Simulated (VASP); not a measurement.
# Mg3Fe (Pmm2) in VASP: a series of runs

The runs below take Mg3Fe through single point, with PBE.

Everything below comes from runs of VASP 6.6.1. Logs are shortened: lines on timing, memory, paths and dates and some standing lists are left out, and cuts for length are marked.

**1. The cell of the first run**

It takes space group Pmm2 (No. 25, orthorhombic). Conventional cell: a = 2.933 Å, b = 4.670 Å, c = 5.149 Å, α = 90.00°, β = 90.00°, γ = 90.00°. Mg (site symmetry mm2) has 8 Mg at 2.93 Å and 4 Fe at 2.94 to 2.98 Å within 3.9 Å. Within 3.7 Å of Mg (site symmetry mm2) lie 8 Mg at 2.80 to 3.13 Å and 4 Fe at 2.88 Å. Mg (site symmetry mm2) has 10 Mg at 2.80 to 3.13 Å and 2 Fe at 2.80 Å within 3.7 Å. Fe (site symmetry mm2) has 10 Mg at 2.80 to 2.98 Å and 2 Fe at 2.93 Å within 3.7 Å.

**2. Single point, PBE, collinear spin, ferromagnetic start**

INCAR reads:

```
SYSTEM = Mg3Fe
PREC = Accurate
ENCUT = 600
EDIFF = 1E-6
ISMEAR = 0
SIGMA = 0.1
LREAL = .FALSE.
LASPH = .TRUE.
NELM = 200
ALGO = Normal
ISIF = 2
LWAVE = .FALSE.
LCHARG = .FALSE.
ISPIN = 2
MAGMOM = 0 0 0 2.62
LORBIT = 11
LMAXMIX = 4
GGA = PE
NBANDS = 19
GGA_COMPAT = .FALSE.
```

KPOINTS reads:

```
regular mesh
0
G
  4 3 3
  0 0 0
```

POSCAR reads:

```
Mg3Fe
1.0
    2.9333910000      0.0000000000      0.0000000000
    0.0000000000      4.6695680000      0.0000000000
    0.0000000000      0.0000000000      5.1488220000
Mg Fe
3 1
Direct
    0.5500000000      0.3080000000      1.3931730000
    0.5500000000      0.8080000000      1.0501740000
    0.0500000000      0.8080000000      1.5878410000
    0.0500000000      0.3080000000      0.8888130000
```

Potentials or basis: VASP PAW PBE potentials, release 64 (Mg, Fe).

On the command line:

```sh
cat potpaw_PBE.64/Mg/POTCAR potpaw_PBE.64/Fe/POTCAR > POTCAR
mpirun -np 1 vasp_std > vasp.out
```

OUTCAR:

```text
SYSTEM = Mg3Fe
   PREC = Accurate
   ENCUT = 600
   EDIFF = 1E-6
   ISMEAR = 0
   LREAL = .FALSE.
   LASPH = .TRUE.
   NELM = 200
   ISIF = 2
   ISPIN = 2
   LORBIT = 11
   GGA = PE

 ion  position               nearest neighbor table
   1  0.550  0.308  0.393-   2 2.93   2 2.93   3 2.93   3 2.93   3 2.93   3 2.93   4 2.94   4 2.94
                             4 2.98   4 2.98
   2  0.550  0.808  0.050-   3 2.80   3 2.80   4 2.88   4 2.88   4 2.88   4 2.88   1 2.93   1 2.93
                             3 3.13   3 3.13
   3  0.050  0.808  0.588-   2 2.80   2 2.80   4 2.80   4 2.80   1 2.93   1 2.93   1 2.93   1 2.93
                             2 3.13   2 3.13
   4  0.050  0.308  0.889-   3 2.80   3 2.80   2 2.88   2 2.88   2 2.88   2 2.88   1 2.94   1 2.94
                             1 2.98   1 2.98

  LATTYP: Found a simple orthorhombic cell.
 ALAT       =     2.9333910000
 B/A-ratio  =     1.5918668872
 C/A-ratio  =     1.7552457207

  Lattice vectors:

 A1 = (   2.9333910000,   0.0000000000,   0.0000000000)
 A2 = (   0.0000000000,   4.6695680000,   0.0000000000)
 A3 = (   0.0000000000,   0.0000000000,   5.1488220000)

Analysis of symmetry for initial positions (statically):
=====================================================================
 Subroutine PRICEL returns:
 Original cell was already a primitive cell.

 Routine SETGRP: Setting up the symmetry group for a
 simple orthorhombic supercell.

 Subroutine GETGRP returns: Found  4 space group operations
 (whereof  1 operations were pure point group operations)
 out of a pool of  8 trial point group operations.

The static configuration has the point symmetry C_1 .
 The point group associated with its full space group is C_2v.

Analysis of symmetry for dynamics (positions and initial velocities):
=====================================================================
 Subroutine PRICEL returns:
 Original cell was already a primitive cell.

 Routine SETGRP: Setting up the symmetry group for a
 simple orthorhombic supercell.

 Subroutine GETGRP returns: Found  4 space group operations
 (whereof  1 operations were pure point group operations)
 out of a pool of  8 trial point group operations.

The dynamic configuration has the point symmetry C_1 .
 The point group associated with its full space group is C_2v.

Analysis of structural, dynamic, and magnetic symmetry:
=====================================================================
 Subroutine PRICEL returns:
 Original cell was already a primitive cell.

 Routine SETGRP: Setting up the symmetry group for a
 simple orthorhombic supercell.

 Subroutine GETGRP returns: Found  4 space group operations
 (whereof  1 operations were pure point group operations)
 out of a pool of  8 trial point group operations.

The overall configuration has the point symmetry C_1 .
 The point group associated with its full space group is C_2v.

 Subroutine INISYM returns: Found  4 space group operations
 (whereof  1 operations are pure point group operations),
 and found     1 'primitive' translations

----------------------------------------------------------------------------------------

                                     Primitive cell

  volume of cell :      70.5269

  direct lattice vectors                    reciprocal lattice vectors
     2.933391000  0.000000000  0.000000000     0.340902389  0.000000000  0.000000000
     0.000000000  4.669568000  0.000000000     0.000000000  0.214152573  0.000000000
     0.000000000  0.000000000  5.148822000     0.000000000  0.000000000  0.194219183

  length of vectors
     2.933391000  4.669568000  5.148822000     0.340902389  0.214152573  0.194219183

  position of ions in fractional coordinates (direct lattice)
     0.550000000  0.308000000  0.393173000
     0.550000000  0.808000000  0.050174000
     0.050000000  0.808000000  0.587841000
     0.050000000  0.308000000  0.888813000

  ion indices of the primitive-cell ions
   primitive index   ion index
                 1           1
                 2           2
                 3           3
                 4           4

----------------------------------------------------------------------------------------

 KPOINTS: regular mesh
[... 31 lines left out ...]
  0.000000  0.000000  0.333333      2.000000
  0.250000  0.000000  0.333333      4.000000
  0.500000  0.000000  0.333333      2.000000
  0.000000  0.333333  0.333333      4.000000
  0.250000  0.333333  0.333333      8.000000
  0.500000  0.333333  0.333333      4.000000
   k-points           NKPTS =     12   k-points in BZ     NKDIM =     12   number of bands    NBANDS=     19
   number of dos      NEDOS =    301   number of ions     NIONS =      4
   total plane-waves  NPLWV =  40320
   dimension x,y,z NGX =    24 NGY =   40 NGZ =   42
   dimension x,y,z NGXF=    48 NGYF=   80 NGZF=   84
   ions per type =               3   1
   NGX,Y,Z   is equivalent  to a cutoff of  13.60, 14.24, 13.56 a.u.
   NGXF,Y,Z  is equivalent  to a cutoff of  27.20, 28.48, 27.12 a.u.
 SYSTEM =  Mg3Fe
   PREC   = accura    normal or accurate (medium, high low for compatibility)
   ISTART =      0    job   : 0-new  1-cont  2-samecut
   ICHARG =      2    charge: 1-file 2-atom 10-const
   ISPIN  =      2    spin polarized calculation?
   LNONCOLLINEAR =      F non collinear calculations
   LSORBIT =      F    spin-orbit coupling
   LASPH  =      T    aspherical Exc in radial PAW
   ENCUT  =  600.0 eV  44.10 Ry    6.64 a.u.   5.86  9.33 10.28*2*pi/ulx,y,z
   NELM   =    200;   NELMIN=  2; NELMDL= -5     # of ELM steps
   EDIFF  = 0.1E-05   stopping-criterion for ELM
   LREAL  =      F    real-space projection
   EDIFFG = 0.1E-04   stopping-criterion for IOM
   NSW    =      0    number of steps for IOM
   IBRION =     -1    ionic relax: 0-MD 1-quasi-New 2-CG
   NFREE  =      0    steps in history (QN), initial steepest desc. (CG)
   ISIF   =      2    stress and relaxation
   ISYM   =      2    0-nonsym 1-usesym 2-fastsym
   POTIM  = 0.5000    time-step for ionic-motion
   TEBEG  =    0.0;   TEEND  =   0.0 temperature during run
   PSTRESS=    0.0 pullay stress
   NELECT =      14.0000    total number of electrons
   NUPDOWN=      -1.0000    fix difference up-down
   EMIN   =  10.00;   EMAX   =-10.00  energy-range for DOS
   EFERMI =   0.00;   METHOD = LEGACY
   ISMEAR =     0;   SIGMA  =   0.10  broadening in eV -4-tet -1-fermi 0-gaus
   EFERMI_NEDOS =   21; number of points for ismear=-14 and -15
   IALGO  =     38    algorithm
   IMIX   =      4    mixing-type and parameters
     AMIX     =   0.40;   BMIX     =  1.00
     AMIX_MAG =   1.60;   BMIX_MAG =  1.00
  volume/ion in A,a.u.               =      17.63       118.98
  Fermi-wavevector in a.u.,A,eV,Ry     =   0.954991  1.804672 12.408623  0.912008
  Thomas-Fermi vector in A             =   2.083788
   LORBIT       =     11    0 simple, 1 ext, 2 COOP (PROOUT), +10 PAW based schemes
   GGA     = PE    functional components
   LHFCALC =     F    Hartree Fock is set to
   AEXX    =    0.0000 exact exchange contribution
   IVDW    =     0    specifies the selected vdW correction
   LEPSILON=     F    determine dielectric tensor
   LRPA    =     F    only Hartree local field effects (RPA)
 spin polarized calculation
 Gauss-broadening in eV      SIGMA  =   0.10
  energy-cutoff  :      600.00
  volume of cell :       70.53
 maximum number of plane-waves:      2364
 NGX is ok and might be reduce to    24
   NGX = 11   NGY = 19   NGZ = 21

 number of electron      13.9999999 magnetization       2.4353313

 Free energy of the ion-electron system (eV)
  ---------------------------------------------------
  ext. energy  EPLUGINS =         0.00000000
  ---------------------------------------------------
  free energy    TOTEN  =       -11.73198568 eV

  energy without entropy =      -11.72026259  energy(sigma->0) =      -11.72612413

 E-fermi :   3.5116     XC(G=0):  -9.6915

 val. band max:        3.4472178983   @ k =   0.5000   0.3333   0.3333
 cond. band min:       3.5504844551   @ k =   0.2500   0.3333   0.0000
 fundamental gap:      0.1032665568
 Fermi energy:         3.5116100015

 spin component 1

 k-point     1 :       0.0000    0.0000    0.0000
  band No.  band energies     occupation
      1      -3.9701      1.00000
      2       0.3612      1.00000
      3       1.0448      1.00000
      4       1.1587      1.00000
      5       1.7219      1.00000
      6       1.7859      1.00000
[... 240 lines left out ...]
      5       1.5785      1.00000
      6       2.1913      1.00000
[... 11 lines left out ...]
     18      13.6190      0.00000
     19      13.8458      0.00000
 Fermi energy:         3.5116100015

 spin component 2

 k-point     1 :       0.0000    0.0000    0.0000
  band No.  band energies     occupation
      1      -3.9058      1.00000
      2       0.9511      1.00000
      3       1.6806      1.00000
      4       2.1460      1.00000
      5       2.3862      1.00000
      6       3.3062      0.99817
[... 241 lines left out ...]
      6       3.2107      0.99999
[... 11 lines left out ...]
     18      13.6115      0.00000
     19      14.0961      0.00000

------------------------ aborting loop because EDIFF is reached ----------------------------------------

  FORCE on cell =-STRESS in cart. coord.  units (eV):
  Direction    XX          YY          ZZ          XY          YZ          ZX
  --------------------------------------------------------------------------------------
  -------------------------------------------------------------------------------------
  Total        1.0530697      1.2291030      1.8931742      0.0000000      0.0000000      0.0000000
  in kB       23.9228633     27.9218592     43.0077404      0.0000000      0.0000000      0.0000000
  external PRESSURE =      31.6174876 kB  Pullay stress =       0.0000000 kB

 VOLUME and BASIS-vectors are now :
 -----------------------------------------------------------------------------
  energy-cutoff  :      600.00
  volume of cell :       70.53
      direct lattice vectors                 reciprocal lattice vectors
     2.933391000  0.000000000  0.000000000     0.340902389  0.000000000  0.000000000
     0.000000000  4.669568000  0.000000000     0.000000000  0.214152573  0.000000000
     0.000000000  0.000000000  5.148822000     0.000000000  0.000000000  0.194219183

 POSITION                                       TOTAL-FORCE (eV/Angst)
 -----------------------------------------------------------------------------------
      1.61337      1.43823      2.02438         0.000000      0.000000     -0.082697
      1.61337      3.77301      0.25834         0.000000      0.000000      0.157003
      0.14667      3.77301      3.02669         0.000000      0.000000     -0.168445
      0.14667      1.43823      4.57634         0.000000      0.000000      0.094139
 -----------------------------------------------------------------------------------
    total drift:                               -0.000028      0.000011     -0.000235

  FREE ENERGIE OF THE ION-ELECTRON SYSTEM (eV)
  ---------------------------------------------------
  free  energy   TOTEN  =       -11.7319856754 eV

  energy  without entropy=      -11.7202625851  energy(sigma->0) =      -11.72612413

 total charge

# of ion       s       p       d       tot
------------------------------------------
    1        0.211   0.165   0.019   0.394
    2        0.218   0.167   0.021   0.405
    3        0.231   0.166   0.021   0.418
    4        0.382   0.306   6.159   6.847
--------------------------------------------------
tot          1.042   0.804   6.219   8.065

 magnetization (x)

# of ion       s       p       d       tot
------------------------------------------
    1       -0.009  -0.011  -0.000  -0.020
    2       -0.006  -0.003  -0.000  -0.009
    3        0.002   0.006  -0.000   0.008
    4        0.021   0.011   2.416   2.448
--------------------------------------------------
tot          0.007   0.004   2.416   2.427
```

Wall time 56 s (1 thread of Intel Xeon 8481C, shared host); peak memory 0.23 GiB.

Results:

| Quantity | Value |
| --- | --- |
| Free energy | -11.7320 eV |
| Pressure | 3.2 GPa |
| Largest force | 0.168 eV/Å |
| Net moment | 2.44 μB per cell |
| Site moments | Mg -0.02, -0.01, +0.01; Fe +2.45 μB |
| Valence electrons inside the program's atomic spheres | Mg 0.39, 0.41, 0.42; Fe 6.85 |

Forces on the atoms (eV/Å):
```
Mg   0.000  0.000 -0.083
Mg   0.000  0.000  0.157
Mg   0.000  0.000 -0.168
Fe   0.000  0.000  0.094
```

Caveat: the k points lie up to 0.54 Å⁻¹ apart.

**3. Single point, PBE, collinear spin, ferromagnetic start**

INCAR reads:

```
SYSTEM = Mg3Fe
ALGO     = Normal         ! electronic algorithm
EDIFF    = 1E-6           ! SCF threshold, eV
ENCUT    = 600            ! plane-wave cutoff, eV
GGA      = PE             ! functional
GGA_COMPAT= .False.      
ISIF     = 2              ! what is computed and relaxed
ISMEAR   = 0              ! smearing method
ISPIN    = 2              ! spin polarisation
LASPH    = .True.         ! aspherical terms in the spheres
LCHARG   = .False.        ! write CHGCAR
LMAXMIX  = 4              ! l up to which the mixer works
LORBIT   = 11             ! projections on sites
LREAL    = .False.        ! projectors in reciprocal space
LWAVE    = .False.        ! write WAVECAR
MAGMOM   = 0 0 0 2.62     ! initial moments
NBANDS   = 19             ! bands
NELM     = 200            ! most SCF steps
PREC     = Accurate       ! precision mode
SIGMA    = 0.1            ! smearing width, eV
```

KPOINTS reads:

```
k-points
0
Gamma
  2 1 1
  0 0 0
```

POSCAR reads:

```
Mg3Fe
1.0
    2.9333910000      0.0000000000      0.0000000000
    0.0000000000      4.6695680000      0.0000000000
    0.0000000000      0.0000000000      5.1488220000
Mg Fe
3 1
Direct
    0.5000000000      0.0000000000      0.6631730000
    0.5000000000      0.5000000000      0.3201740000
    0.0000000000      0.5000000000      0.8578410000
    0.0000000000      0.0000000000      0.1588130000
```

Potentials or basis: VASP PAW PBE potentials, release 64 (Mg, Fe).

On the command line:

```sh
cat potpaw_PBE.64/Mg/POTCAR potpaw_PBE.64/Fe/POTCAR > POTCAR
mpirun -np 1 vasp_std > vasp.out
```

It took 18 s on 1 thread of Intel Xeon 8481C, shared host; peak memory 0.21 GiB.

The run converged. Its results:

```yaml
Free_energy: -10.9619 eV
Pressure: 2.4 GPa
Largest_force: 0.225 eV/Å
Band_gap_on_the_k_mesh: zero (filled and empty bands overlap)
Net_moment: 2.00 μB per cell
Site_moments: Mg -0.03, +0.00 (each value once); Fe +2.20 μB
Valence_electrons_inside_the_program's_atomic_spheres: Mg 0.38, 0.40, 0.42; Fe 6.89
```

Forces on the atoms (eV/Å):
```
Mg   0.000  0.000 -0.134
Mg   0.000  0.000  0.225
Mg   0.000  0.000 -0.218
Fe   0.000  0.000  0.128
```

Stress tensor (GPa, compression positive):
```
 0.47  0.00  0.00
 0.00 -0.60  0.00
 0.00  0.00  7.24
```

Levels at points of the mesh, in eV from the Fermi level:
Spin up:
```tsv
k point	band 4	band 5	band 6	band 7	band 8	band 9	band 10	band 11	band 12	band 13
(0.00, 0.00, 0.00)	-2.11	-1.77	-1.63	-1.59	-1.40	-1.32	0.95	3.59	4.75	5.27
(0.50, 0.00, 0.00)	-2.63	-2.11	-1.42	-0.92	1.59	1.86	2.44	2.49	2.76	3.44
```
Spin down:
| k point | band 3 | band 4 | band 5 | band 6 | band 7 | band 8 | band 9 | band 10 |
| --- | --- | --- | --- | --- | --- | --- | --- | --- |
| (0.00, 0.00, 0.00) | -2.17 | -1.52 | -1.50 | -0.61 | 0.10 | 0.65 | 0.73 | 1.97 |
| (0.50, 0.00, 0.00) | -1.19 | -0.94 | -0.86 | -0.10 | 1.42 | 1.78 | 2.02 | 2.47 |

Caveat: the k points lie up to 1.35 Å⁻¹ apart, too coarse for converged energies and pressures of a metal.

The gap in the log of VASP goes by the Fermi energy; the results here count the filled bands.